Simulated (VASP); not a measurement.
# SnO (P1) in VASP: notebook, part 2 of 3

VASP 6.6.1.

### 4 Single point, LDA (atom 1 (Sn) moved by (-0.225, -0.450) A along [1 1 0] and z)

Contents of INCAR:

```
SYSTEM = SnO
PREC = Accurate ; ENCUT = 520
EDIFF = 1E-6 ; ISMEAR = 0
SIGMA = 0.05 ; LREAL = .False.
LASPH = .True. ; NELM = 60
ALGO = Normal ; ISIF = 2
LWAVE = .False. ; LCHARG = .False.
NBANDS = 28
```

Contents of KPOINTS:

```
Automatic mesh
0
Gamma
  8 6 6
  0 0 0
```

Contents of POSCAR:

```
SnO
1.0
    3.3550050000      0.0000000000      0.0000000000
    0.0000000000      5.6741040000      0.0000000000
    0.0000000000      0.0000000000      4.2219700000
Sn O
2 2
Direct
   -0.0474213975      0.2038695024      0.4065586856
    0.5000000000      0.7680910000      0.0131440000
    0.0000000000      0.8912500000      0.7368570000
    0.5000000000      0.1087500000      0.2368570000
```

Potentials or basis: VASP PAW LDA potentials, release 64 (Sn_d, O).

Launch:

```
> cat potpaw_LDA.64/Sn_d/POTCAR potpaw_LDA.64/O/POTCAR > POTCAR
> mpirun -np 1 vasp_std > vasp.out
```

OUTCAR:

```text
SYSTEM = SnO
   PREC = Accurate
   ENCUT = 520
   EDIFF = 1E-6
   ISMEAR = 0
   LREAL = .False.
   LASPH = .True.
   NELM = 60
   ISIF = 2

 ion  position               nearest neighbor table
   1  0.953  0.204  0.407-   4 1.76   4 2.04   3 2.26   2 3.34   2 3.50
   2  0.500  0.768  0.013-   4 2.15   3 2.16   3 2.16   1 3.34   1 3.50
   3  0.000  0.891  0.737-   2 2.16   2 2.16   1 2.26
   4  0.500  0.109  0.237-   1 1.76   1 2.04   2 2.15

  LATTYP: Found a simple orthorhombic cell.
 ALAT       =     3.3550050000
 B/A-ratio  =     1.2584094510
[... 944 lines left out ...]
  --------------------------------------------------------------------------------------
  -------------------------------------------------------------------------------------
  Total       10.2168137      1.9032172      1.0132509      3.2272348      4.4234843      3.6635927
  in kB      203.6668987     37.9396503     20.1986324     64.3332579     88.1798721     73.0318256
  external PRESSURE =      87.2683938 kB  Pullay stress =       0.0000000 kB

 VOLUME and BASIS-vectors are now :
 -----------------------------------------------------------------------------
  energy-cutoff  :      520.00
  volume of cell :       80.37
      direct lattice vectors                 reciprocal lattice vectors
     3.355005000  0.000000000  0.000000000     0.298062149  0.000000000  0.000000000
     0.000000000  5.674104000  0.000000000     0.000000000  0.176239279  0.000000000
     0.000000000  0.000000000  4.221970000     0.000000000  0.000000000  0.236856254

 POSITION                                       TOTAL-FORCE (eV/Angst)
 -----------------------------------------------------------------------------------
      3.19591      1.15678      1.71648         5.414771      3.947681      5.261427
      1.67750      4.35823      0.05549        -0.089824     -0.455186     -0.970447
      0.00000      5.05705      3.11099        -0.151157      0.362973     -0.100090
      1.67750      0.61706      1.00000        -5.173789     -3.855468     -4.190891
 -----------------------------------------------------------------------------------
    total drift:                               -0.000614     -0.000837     -0.000305

  FREE ENERGIE OF THE ION-ELECTRON SYSTEM (eV)
  ---------------------------------------------------
  free  energy   TOTEN  =       -23.7030329984 eV

  energy  without entropy=      -23.7030329984  energy(sigma->0) =      -23.70303300
```

OSZICAR:

```text
N       E                     dE             d eps       ncg     rms          rms(c)
DAV:   1     0.440254850654E+03    0.44025E+03   -0.20389E+04  8588   0.210E+03
DAV:   2     0.425054671664E+02   -0.39775E+03   -0.38187E+03  8616   0.541E+02
DAV:   3    -0.244508386166E+02   -0.66956E+02   -0.65890E+02  9488   0.190E+02
DAV:   4    -0.277788967710E+02   -0.33281E+01   -0.33119E+01  9744   0.462E+01
DAV:   5    -0.278631386480E+02   -0.84242E-01   -0.84228E-01  9236   0.785E+00    0.127E+01
DAV:   6    -0.238543130987E+02    0.40088E+01   -0.18565E+01 13252   0.516E+01    0.571E+00
DAV:   7    -0.237753982413E+02    0.78915E-01   -0.24380E+00  9788   0.101E+01    0.274E+00
DAV:   8    -0.237190300976E+02    0.56368E-01   -0.29294E-01 11920   0.432E+00    0.112E+00
DAV:   9    -0.237030274565E+02    0.16003E-01   -0.41766E-02 11700   0.203E+00    0.288E-01
DAV:  10    -0.237029878869E+02    0.39570E-04   -0.73744E-03 11684   0.816E-01    0.143E-01
DAV:  11    -0.237030775966E+02   -0.89710E-04   -0.14004E-03 10424   0.400E-01    0.562E-02
DAV:  12    -0.237030297374E+02    0.47859E-04   -0.38652E-04 12012   0.200E-01    0.145E-02
DAV:  13    -0.237030341444E+02   -0.44070E-05   -0.72258E-05 11368   0.601E-02    0.119E-02
DAV:  14    -0.237030329384E+02    0.12060E-05   -0.93255E-06 11596   0.432E-02    0.203E-03
DAV:  15    -0.237030329984E+02   -0.60019E-07   -0.12760E-06  5032   0.146E-02
   1 F= -.23703033E+02 E0= -.23703033E+02  d E =-.920191E-15
```

stdout:

```text
POSCAR found type information on POSCAR SnO
 POSCAR found :  2 types and       4 ions
 scaLAPACK will be used
 LDA part: xc-table for (Slater(with rela. corr.)+CA(PZ))
 , standard interpolation
 POSCAR, INCAR and KPOINTS ok, starting setup
 FFT: planning ... GRIDC
 FFT: planning ... GRID_SOFT
 FFT: planning ... GRID
 WAVECAR not read
 entering main loop
```

It took 5 min on 1 thread of Intel Xeon 8259CL, shared host; peak memory 0.36 GiB.

Results:

| Item | Value |
| --- | --- |
| Free energy | -23.7030 eV |
| Pressure | 8.7 GPa |
| Largest force | 8.520 eV/Å |
| Band gap on the k mesh | 1.01 eV (least direct gap 1.57 eV) |

Forces in eV/Å, atoms in the order of the input:
```
Sn   5.415  3.948  5.261
Sn  -0.090 -0.455 -0.970
O   -0.151  0.363 -0.100
O   -5.174 -3.855 -4.191
```

Stress tensor (GPa, compression positive):
```
20.37  6.43  7.30
 6.43  3.79  8.82
 7.30  8.82  2.02
```

Levels at points of the mesh, in eV from the valence-band top:
| k point | band 16 | band 17 | band 18 | band 19 | band 20 | band 21 | band 22 | band 23 | band 24 | band 25 |
| --- | --- | --- | --- | --- | --- | --- | --- | --- | --- | --- |
| (0.00, 0.00, 0.00) | -5.37 | -4.04 | -3.45 | -2.91 | 0.00 | 1.79 | 2.58 | 4.48 | 6.05 | 7.35 |
| (0.50, 0.00, 0.00) | -4.99 | -4.25 | -2.88 | -1.69 | -1.07 | 1.63 | 3.71 | 4.61 | 4.83 | 5.96 |
| (0.00, 0.50, 0.00) | -4.82 | -4.07 | -3.47 | -2.61 | -1.51 | 2.44 | 3.55 | 4.14 | 4.81 | 6.87 |
| (0.50, 0.50, 0.00) | -4.97 | -4.25 | -2.96 | -1.43 | -0.88 | 1.13 | 2.52 | 5.41 | 5.75 | 7.06 |
| (0.00, 0.00, 0.50) | -5.00 | -3.58 | -3.54 | -2.31 | -1.41 | 1.43 | 2.27 | 3.86 | 5.16 | 7.14 |
| (0.50, 0.00, 0.50) | -4.78 | -4.39 | -3.27 | -1.80 | -0.57 | 1.32 | 2.50 | 3.88 | 5.20 | 5.92 |
| (0.00, 0.50, 0.50) | -4.54 | -3.55 | -3.49 | -2.20 | -1.09 | 1.14 | 1.79 | 4.34 | 5.62 | 7.02 |
| (0.50, 0.50, 0.50) | -4.94 | -4.55 | -3.48 | -1.25 | -0.38 | 2.30 | 2.76 | 3.45 | 3.80 | 5.42 |

Caveat: the cell differs from its parent crystal (atom 1 (Sn) moved by (-0.225, -0.450) A along [1 1 0] and z); the stress differs along the axes, from 2 to 20 GPa; spin-orbit coupling is left out, which moves the levels of the heavy elements; forces of over 1 eV/Å act on the atoms, so gaps and moduli don't describe the material at rest.

### 5 Single point, LDA (atom 1 (Sn) moved by (+0.450, +0.225) A along [1 1 0] and z)

Contents of INCAR:

```
PREC     = Accurate       # precision mode
ENCUT    = 520            # plane-wave cutoff, eV
EDIFF    = 1E-6           # SCF threshold, eV
ISMEAR   = 0              # smearing method
SIGMA    = 0.05           # smearing width, eV
LREAL    = False          # projectors in reciprocal space
LASPH    = True           # aspherical terms in the spheres
NELM     = 60             # most SCF steps
ALGO     = Normal         # electronic algorithm
ISIF     = 2              # what is computed and relaxed
LWAVE    = False          # write WAVECAR
LCHARG   = False          # write CHGCAR
GGA      = CA             # functional
NBANDS   = 28             # bands
```

Contents of KPOINTS:

```
regular mesh
0
Gamma
  8 6 6
```

POSCAR, as its differences from that of step 4:

```diff
@@ -8,3 +8,3 @@
 Direct
-   -0.0474213975      0.2038695024      0.4065586856
+    0.0948427950      0.2879879953      0.5664366572
     0.5000000000      0.7680910000      0.0131440000
```

Launch:

```
> cat potpaw_LDA.64/Sn_d/POTCAR potpaw_LDA.64/O/POTCAR > POTCAR
> mpirun -np 1 vasp_std > vasp.out
```

Wall time 8.1 min (1 thread of Intel Xeon 8259CL, shared host); peak memory 0.36 GiB.

The run converged. Its results:

```
Free energy            : -24.2531 eV
Pressure               : -11.6 GPa
Largest force          : 3.290 eV/Å
Band gap on the k mesh : 0.65 eV (least direct gap 0.94 eV)
```

Forces in eV/Å, atoms in the order of the input:
```
Sn  -0.123 -3.029 -1.278
Sn   0.039  1.738 -0.047
O    0.225  0.392  0.525
O   -0.140  0.899  0.800
```

Stress tensor (GPa, compression positive):
```
 -9.19  -0.64   0.66
 -0.64 -14.85  -2.54
  0.66  -2.54 -10.77
```

Levels at points of the mesh, in eV from the valence-band top:
```csv
k point,band 16,band 17,band 18,band 19,band 20,band 21,band 22,band 23,band 24,band 25
"(0.00, 0.00, 0.00)",-2.89,-2.71,-1.56,-1.26,0.00,2.33,3.18,5.13,5.96,7.29
"(0.50, 0.00, 0.00)",-3.62,-2.14,-1.75,-1.49,-1.13,1.55,3.00,4.61,5.26,6.17
"(0.00, 0.50, 0.00)",-3.23,-2.83,-1.44,-1.31,-0.91,2.91,3.41,4.84,5.17,6.59
"(0.50, 0.50, 0.00)",-3.20,-2.14,-1.81,-1.33,-0.79,1.01,2.15,4.92,5.88,6.25
"(0.00, 0.00, 0.50)",-3.09,-2.59,-1.68,-1.37,-1.03,2.53,2.97,4.85,5.83,7.05
"(0.50, 0.00, 0.50)",-3.15,-2.99,-2.46,-1.51,-0.84,0.73,1.93,4.29,4.65,5.96
"(0.00, 0.50, 0.50)",-2.37,-2.32,-1.89,-1.55,-1.08,1.64,2.03,5.43,6.41,7.43
"(0.50, 0.50, 0.50)",-3.45,-2.95,-2.88,-0.68,-0.06,1.29,2.06,3.59,4.16,5.67
```

Caveat: the cell differs from its parent crystal (atom 1 (Sn) moved by (+0.450, +0.225) A along [1 1 0] and z); the stress differs along the axes, from -15 to -9 GPa; semilocal functionals underestimate gaps, and a narrow one can read as zero; spin-orbit coupling is left out, which moves the levels of the heavy elements; forces of over 1 eV/Å act on the atoms, so gaps and moduli don't describe the material at rest. A k mesh can miss the band edges.

(Continued in part 3 of 3.)
